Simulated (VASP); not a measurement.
# Al3HRu4 in VASP: a series of runs

Runs on Al3HRu4. Level: PBEsol. Tasks: relaxation of the atoms, single point.

All numbers are computed with VASP 6.6.1; they aren't measurements. Logs are shortened: lines on timing, memory, paths and dates and some standing lists are left out, and cuts for length are marked.

## Step 1: The cell of the first run

The cell holds a slab with vacuum, 8 atoms: a = 2.976 Å, b = 2.976 Å, c = 27.929 Å, α = 90.00°, β = 90.00°, γ = 90.00°.

## Step 2: Relaxation of the atoms, PBEsol

INCAR reads:

```
SYSTEM = Al3HRu4
PREC     = Accurate       ! precision mode
ENCUT    = 520            ! plane-wave cutoff, eV
EDIFF    = 1E-6           ! SCF threshold, eV
ISMEAR   = 0              ! smearing method
SIGMA    = 0.1            ! smearing width, eV
LREAL    = .False.        ! projectors in reciprocal space
LASPH    = .True.         ! aspherical terms in the spheres
NELM     = 60             ! most SCF steps
ALGO     = Normal         ! electronic algorithm
ISIF     = 2              ! what is computed and relaxed
LWAVE    = .False.        ! write WAVECAR
LCHARG   = .False.        ! write CHGCAR
LDIPOL   = .True.       
IDIPOL   = 3            
DIPOL    = 0.5 0.5 0.483
GGA      = PS             ! functional
IBRION   = 2              ! ionic algorithm
NSW      = 90             ! ionic steps
EDIFFG   = -0.03          ! ionic threshold
KPAR     = 4
```

KPOINTS reads:

```
regular mesh
0
Gamma
  10 10 1
  0 0 0
```

POSCAR reads:

```
Al3HRu4
1.0
    2.9764078218      0.0000000000      0.0000000000
    0.0000000000      2.9764078218      0.0000000000
    0.0000000000      0.0000000000     27.9292234653
Ru Al H
4 3 1
Selective dynamics
Direct
    0.5000000000      0.5000000000      0.3043407207  F F F
    0.5000000000      0.5000000000      0.4109103798  F F F
    0.5000000000      0.5000000000      0.5161545893  T T T
    0.5000000000      0.5000000000      0.6191409097  T T T
    0.0000000000      0.0000000000      0.3576255503  F F F
    0.0000000000      0.0000000000      0.4633640873  T T T
    0.0000000000      0.0000000000      0.5690027734  T T T
    0.0000000000      0.0000000000      0.6234374846  T T T
```

Potentials or basis: VASP PAW PBE potentials, release 64 (Ru_pv, Al, H).

Command:

```bash
> cat potpaw_PBE.64/Ru_pv/POTCAR potpaw_PBE.64/Al/POTCAR potpaw_PBE.64/H/POTCAR > POTCAR
> mpirun -np 4 vasp_std > vasp.out
```

OUTCAR:

```text
SYSTEM = Al3HRu4
   PREC = Accurate
   ENCUT = 520
   EDIFF = 1E-6
   ISMEAR = 0
   LREAL = .False.
   LASPH = .True.
   NELM = 60
   ISIF = 2
   GGA = PS
   IBRION = 2
   NSW = 90
   EDIFFG = -0.03

 ion  position               nearest neighbor table
   1  0.500  0.500  0.304-   5 2.58   5 2.58   5 2.58   5 2.58   2 2.98
   2  0.500  0.500  0.411-   6 2.56   6 2.56   6 2.56   6 2.56   5 2.58   5 2.58   5 2.58   5 2.58
                             3 2.94   1 2.98
   3  0.500  0.500  0.516-   6 2.57   6 2.57   6 2.57   6 2.57   7 2.57   7 2.57   7 2.57   7 2.57
                             4 2.88   2 2.94
   4  0.500  0.500  0.619-   8 2.11   8 2.11   8 2.11   8 2.11   7 2.53   7 2.53   7 2.53   7 2.53
                             3 2.88
   5  0.000  0.000  0.358-   2 2.58   2 2.58   2 2.58   2 2.58   1 2.58   1 2.58   1 2.58   1 2.58
                             6 2.95
   6  0.000  0.000  0.463-   2 2.56   2 2.56   2 2.56   2 2.56   3 2.57   3 2.57   3 2.57   3 2.57
                             7 2.95   5 2.95
   7  0.000  0.000  0.569-   8 1.52   4 2.53   4 2.53   4 2.53   4 2.53   3 2.57   3 2.57   3 2.57
                             3 2.57   6 2.95
   8  0.000  0.000  0.623-   7 1.52   4 2.11   4 2.11   4 2.11   4 2.11

  LATTYP: Found a simple tetragonal cell.
 ALAT       =     2.9764078218
 C/A-ratio  =     9.3835338225

  Lattice vectors:

 A1 = (   2.9764078218,   0.0000000000,   0.0000000000)
 A2 = (   0.0000000000,   2.9764078218,   0.0000000000)
 A3 = (   0.0000000000,   0.0000000000,  27.9292234653)

Analysis of symmetry for initial positions (statically):
=====================================================================
 Subroutine PRICEL returns:
 Original cell was already a primitive cell.

 Routine SETGRP: Setting up the symmetry group for a
 simple tetragonal supercell.

 Subroutine GETGRP returns: Found  8 space group operations
 (whereof  8 operations were pure point group operations)
 out of a pool of 16 trial point group operations.

The static configuration has the point symmetry C_4v.

Analysis of symmetry for dynamics (positions and initial velocities):
=====================================================================
 Subroutine PRICEL returns:
 Original cell was already a primitive cell.

 Routine SETGRP: Setting up the symmetry group for a
 simple tetragonal supercell.

 Subroutine GETGRP returns: Found  8 space group operations
 (whereof  8 operations were pure point group operations)
 out of a pool of 16 trial point group operations.

The dynamic configuration has the point symmetry C_4v.

Analysis of constrained symmetry for selective dynamics:
=====================================================================
 Subroutine PRICEL returns:
 Original cell was already a primitive cell.

 Routine SETGRP: Setting up the symmetry group for a
 simple tetragonal supercell.

 Subroutine GETGRP returns: Found  8 space group operations
 (whereof  8 operations were pure point group operations)
 out of a pool of 16 trial point group operations.

The constrained configuration has the point symmetry C_4v.

 Subroutine INISYM returns: Found  8 space group operations
 (whereof  8 operations are pure point group operations),
 and found     1 'primitive' translations

----------------------------------------------------------------------------------------

                                     Primitive cell

  volume of cell :     247.4251

  direct lattice vectors                    reciprocal lattice vectors
     2.976407822  0.000000000  0.000000000     0.335975464  0.000000000  0.000000000
     0.000000000  2.976407822  0.000000000     0.000000000  0.335975464  0.000000000
     0.000000000  0.000000000 27.929223465     0.000000000  0.000000000  0.035804791

  length of vectors
     2.976407822  2.976407822 27.929223465     0.335975464  0.335975464  0.035804791

  position of ions in fractional coordinates (direct lattice)
[... 46 lines left out ...]
 Following reciprocal coordinates:
            Coordinates               Weight
  0.000000  0.000000  0.000000      1.000000
  0.100000  0.000000  0.000000      4.000000
  0.200000  0.000000  0.000000      4.000000
  0.300000  0.000000  0.000000      4.000000
  0.400000  0.000000  0.000000      4.000000
  0.500000  0.000000  0.000000      2.000000
[... 13 lines left out ...]
  0.500000  0.400000  0.000000      4.000000
  0.500000  0.500000  0.000000      1.000000
   k-points           NKPTS =     21   k-points in BZ     NKDIM =     21   number of bands    NBANDS=     39
   number of dos      NEDOS =    301   number of ions     NIONS =      8
   total plane-waves  NPLWV = 120960
   dimension x,y,z NGX =    24 NGY =   24 NGZ =  210
   dimension x,y,z NGXF=    48 NGYF=   48 NGZF=  420
   ions per type =               4   3   1
   NGX,Y,Z   is equivalent  to a cutoff of  13.41, 13.41, 12.50 a.u.
   NGXF,Y,Z  is equivalent  to a cutoff of  26.81, 26.81, 25.00 a.u.
 SYSTEM =  Al3HRu4
   PREC   = accura    normal or accurate (medium, high low for compatibility)
   ISTART =      0    job   : 0-new  1-cont  2-samecut
   ICHARG =      2    charge: 1-file 2-atom 10-const
   ISPIN  =      1    spin polarized calculation?
   LNONCOLLINEAR =      F non collinear calculations
   LSORBIT =      F    spin-orbit coupling
   LASPH  =      T    aspherical Exc in radial PAW
   ENCUT  =  520.0 eV  38.22 Ry    6.18 a.u.   5.53  5.53 51.93*2*pi/ulx,y,z
   NELM   =     60;   NELMIN=  2; NELMDL= -5     # of ELM steps
   EDIFF  = 0.1E-05   stopping-criterion for ELM
   LREAL  =      F    real-space projection
   EDIFFG = -.3E-01   stopping-criterion for IOM
   NSW    =     90    number of steps for IOM
   IBRION =      2    ionic relax: 0-MD 1-quasi-New 2-CG
   NFREE  =      1    steps in history (QN), initial steepest desc. (CG)
   ISIF   =      2    stress and relaxation
   ISYM   =      2    0-nonsym 1-usesym 2-fastsym
   POTIM  = 0.5000    time-step for ionic-motion
   TEBEG  =    0.0;   TEEND  =   0.0 temperature during run
   PSTRESS=    0.0 pullay stress
   NELECT =      66.0000    total number of electrons
   NUPDOWN=      -1.0000    fix difference up-down
   EMIN   =  10.00;   EMAX   =-10.00  energy-range for DOS
   EFERMI =   0.00;   METHOD = LEGACY
   ISMEAR =     0;   SIGMA  =   0.10  broadening in eV -4-tet -1-fermi 0-gaus
   EFERMI_NEDOS =   21; number of points for ismear=-14 and -15
   IALGO  =     38    algorithm
   IMIX   =      4    mixing-type and parameters
     AMIX     =   0.40;   BMIX     =  1.00
     AMIX_MAG =   1.60;   BMIX_MAG =  1.00
  volume/ion in A,a.u.               =      30.93       208.71
  Fermi-wavevector in a.u.,A,eV,Ry     =   1.053841  1.991470 15.110356  1.110580
  Thomas-Fermi vector in A             =   2.188978
   LORBIT       =      0    0 simple, 1 ext, 2 COOP (PROOUT), +10 PAW based schemes
   GGA     = PS    functional components
   LHFCALC =     F    Hartree Fock is set to
   AEXX    =    0.0000 exact exchange contribution
   IVDW    =     0    specifies the selected vdW correction
   LEPSILON=     F    determine dielectric tensor
   LRPA    =     F    only Hartree local field effects (RPA)
 conjugate gradient relaxation of ions
 non-spin polarized calculation
 Gauss-broadening in eV      SIGMA  =   0.10
  energy-cutoff  :      520.00
  volume of cell :      247.43
 maximum number of plane-waves:      6727
 NGX is ok and might be reduce to    24

--------------------------------------- Ionic step        1  -------------------------------------------

 number of electron      65.9999989 magnetization

 Free energy of the ion-electron system (eV)
  ---------------------------------------------------
  ext. energy  EPLUGINS =         0.00000000
  ---------------------------------------------------
  free energy    TOTEN  =       -55.75802989 eV

  energy without entropy =      -55.72458031  energy(sigma->0) =      -55.74130510

------------------------ aborting loop because EDIFF is reached ----------------------------------------

  FORCE on cell =-STRESS in cart. coord.  units (eV):
  Direction    XX          YY          ZZ          XY          YZ          ZX
  --------------------------------------------------------------------------------------
  -------------------------------------------------------------------------------------
  Total       -5.2299201     -5.2299201      4.0972422      0.0000000      0.0000000      0.0000000
  in kB      -33.8658437    -33.8658437     26.5312975      0.0000000      0.0000000      0.0000000
  external PRESSURE =     -13.7334633 kB  Pullay stress =       0.0000000 kB
[... 107 lines left out ...]
  FREE ENERGIE OF THE ION-ELECTRON SYSTEM (eV)
  ---------------------------------------------------
  free  energy   TOTEN  =       -56.2141869345 eV

  energy  without entropy=      -56.1799595817  energy(sigma->0) =      -56.19707326

 vacuum level on the upper side and lower side of the slab       (xc-potential included)        -0.019        -0.155

 dipolmoment           0.000000      0.000000     -0.000107 electrons x Angstroem

[... ionic steps 4 to 10 ...]

--------------------------------------- Ionic step       11  -------------------------------------------

 number of electron      65.9999987 magnetization

------------------------ aborting loop because EDIFF is reached ----------------------------------------
[... 79 lines left out ...]
--------------------------------------- Ionic step       13  -------------------------------------------

 number of electron      65.9999986 magnetization

 dipolmoment           0.000000      0.000000      0.012584 electrons x Angstroem

 Free energy of the ion-electron system (eV)
  ---------------------------------------------------
  ext. energy  EPLUGINS =         0.00000000
  ---------------------------------------------------
  free energy    TOTEN  =       -56.30901159 eV

  energy without entropy =      -56.27313358  energy(sigma->0) =      -56.29107259

 E-fermi :   1.3797     XC(G=0):  -5.7261

 val. band max:        1.3539715205   @ k =   0.5000   0.0000   0.0000
 cond. band min:       1.3823783781   @ k =   0.5000   0.2000   0.0000
 fundamental gap:      0.0284068576
 Fermi energy:         1.3796808072

 k-point     1 :       0.0000    0.0000    0.0000
  band No.  band energies     occupation
      1     -40.6692      2.00000
      2     -40.5792      2.00000
      3     -40.4880      2.00000
      4     -40.4590      2.00000
      5     -40.4590      2.00000
      6     -40.4305      2.00000
[... 871 lines left out ...]
     38       4.9181      0.00000
     39       4.9181      0.00000

------------------------ aborting loop because EDIFF is reached ----------------------------------------

 vacuum level on the upper side and lower side of the slab       (xc-potential included)         0.119        -0.134

  FORCE on cell =-STRESS in cart. coord.  units (eV):
  Direction    XX          YY          ZZ          XY          YZ          ZX
  --------------------------------------------------------------------------------------
  -------------------------------------------------------------------------------------
  Total       -6.4341669     -6.4341669     -1.4566621      0.0000000      0.0000000      0.0000000
  in kB      -41.6638280    -41.6638280     -9.4324750      0.0000000      0.0000000      0.0000000
  external PRESSURE =     -30.9200437 kB  Pullay stress =       0.0000000 kB
[... 23 lines left out ...]
  FREE ENERGIE OF THE ION-ELECTRON SYSTEM (eV)
  ---------------------------------------------------
  free  energy   TOTEN  =       -56.3090115922 eV

  energy  without entropy=      -56.2731335783  energy(sigma->0) =      -56.29107259

 reached required accuracy - stopping structural energy minimisation

 vacuum level on the upper side and lower side of the slab         6.119         5.862
```

Run time: 15 min. Hardware: 4 MPI ranks of Intel Xeon Platinum 8259CL at 2.50GHz (Skylake/Cascade Lake), shared host; peak memory 0.47 GiB.

What came out:

| Property | Result |
| --- | --- |
| Free energy | -56.3090 eV |
| Energy gained by relaxing | 68.9 meV/atom |
| Ionic steps | 13 |
| Band gap on the k mesh | zero (bands 33 and 34 overlap by 2.08 eV) |

The path:
| step | energy change (eV) | largest force on free atoms (eV/Å) | pressure (GPa) |
| --- | --- | --- | --- |
| 1 | 0.0000 | 3.6133 | -1.37 |
| 2 | -0.4532 | 0.8544 | -2.11 |
| 3 | -0.4562 | 0.6993 | -2.10 |
| 4 | -0.5026 | 0.4885 | -2.16 |
| 5 | -0.5203 | 0.3307 | -2.17 |
| 6 | -0.5312 | 0.1782 | -2.23 |
| 7 | -0.5335 | 0.1591 | -2.26 |
| 8 | -0.5367 | 0.1169 | -2.35 |
| 9 | -0.5420 | 0.1904 | -2.62 |
| 10 | -0.5452 | 0.1237 | -2.70 |
| 11 | -0.5494 | 0.1077 | -2.90 |
| 12 | -0.5508 | 0.0387 | -3.02 |
| 13 | -0.5510 | 0.0194 | -3.09 |

Final structure:
```yaml
crystal:
  lattice:
    - [2.97641, 0.00000, 0.00000]
    - [0.00000, 2.97641, 0.00000]
    - [0.00000, 0.00000, 27.92922]
  atoms:
    - { symbol: Ru, position: [0.50000, 0.50000, 0.30434] }
    - { symbol: Ru, position: [0.50000, 0.50000, 0.41091] }
    - { symbol: Ru, position: [0.50000, 0.50000, 0.51597] }
    - { symbol: Ru, position: [0.50000, 0.50000, 0.62221] }
    - { symbol: Al, position: [0.00000, 0.00000, 0.35763] }
    - { symbol: Al, position: [0.00000, 0.00000, 0.46351] }
    - { symbol: Al, position: [0.00000, 0.00000, 0.56758] }
    - { symbol: H, position: [0.00000, 0.00000, 0.63700] }
```

Caveat: the PAW data sets were made with another functional, which shifts forces and pressure a little.

## Step 3: Relaxation of the atoms, PBEsol

INCAR reads:

```
  PREC = Accurate
  ENCUT = 520
  EDIFF = 1E-7
  ISMEAR = 0
  SIGMA = 0.1
  LREAL = F
  LASPH = T
  NELM = 60
  ALGO = Fast
  ISIF = 2
  LWAVE = F
  LCHARG = F
  LDIPOL = T
  IDIPOL = 3
  DIPOL = 0.5 0.5 0.483
  GGA = PS
  IBRION = 2
  NSW = 90
  EDIFFG = -0.03
  KPAR = 4
```

KPOINTS reads:

```
Automatic mesh
0
Gamma
  10 10 1
```

POSCAR is that of step 2.

Potentials or basis: VASP PAW PBE potentials, release 64 (Ru_pv, Al, H).

Command:

```bash
> cat potpaw_PBE.64/Ru_pv/POTCAR potpaw_PBE.64/Al/POTCAR potpaw_PBE.64/H/POTCAR > POTCAR
> mpirun -np 4 vasp_std > vasp.out
```

Run time: 27 min. Hardware: 4 MPI ranks of Oxide Virtual Turin-like, shared host; peak memory 0.46 GiB.

Results (log left out):

| Quantity | Value |
| --- | --- |
| Free energy | -56.3090 eV |
| Energy gained by relaxing | 68.9 meV/atom |
| Ionic steps | 13 |
| Band gap on the k mesh | zero (bands 33 and 34 overlap by 2.08 eV) |

Step by step:
| step | energy change (eV) | largest force on free atoms (eV/Å) | pressure (GPa) |
| --- | --- | --- | --- |
| 1 | 0.0000 | 3.6134 | -1.37 |
| 2 | -0.4531 | 0.8546 | -2.11 |
| 3 | -0.4562 | 0.6992 | -2.10 |
| 4 | -0.5025 | 0.4887 | -2.16 |
| 5 | -0.5203 | 0.3307 | -2.17 |
| 6 | -0.5312 | 0.1779 | -2.23 |
| 7 | -0.5335 | 0.1591 | -2.26 |
| 8 | -0.5367 | 0.1162 | -2.35 |
| 9 | -0.5420 | 0.1900 | -2.62 |
| 10 | -0.5452 | 0.1250 | -2.70 |
| 11 | -0.5494 | 0.1063 | -2.90 |
| 12 | -0.5508 | 0.0392 | -3.02 |
| 13 | -0.5510 | 0.0198 | -3.10 |

Final structure:
```
Ru Al H
1.0
     2.97641    0.00000    0.00000
     0.00000    2.97641    0.00000
     0.00000    0.00000   27.92922
Ru Al H
4 3 1
Direct
  0.50000 0.50000 0.30434
  0.50000 0.50000 0.41091
  0.50000 0.50000 0.51597
  0.50000 0.50000 0.62223
  0.00000 0.00000 0.35763
  0.00000 0.00000 0.46352
  0.00000 0.00000 0.56759
  0.00000 0.00000 0.63702
```

Levels at points of the mesh, in eV from the Fermi level:
```
           k point  band 31  band 32  band 33  band 34  band 35  band 36
(0.00, 0.00, 0.00)    -0.06     0.13     0.15     0.15     0.26     0.38
(0.50, 0.00, 0.00)    -0.75    -0.54    -0.03     0.09     0.39     0.93
(0.50, 0.50, 0.00)     1.49     1.53     1.57     1.76     1.95     1.95
```

Caveat: the PAW data sets were made with another functional, which shifts forces and pressure a little.

[end of part 1 of 2]

The gap in the log of VASP goes by the Fermi energy; the results here count the filled bands.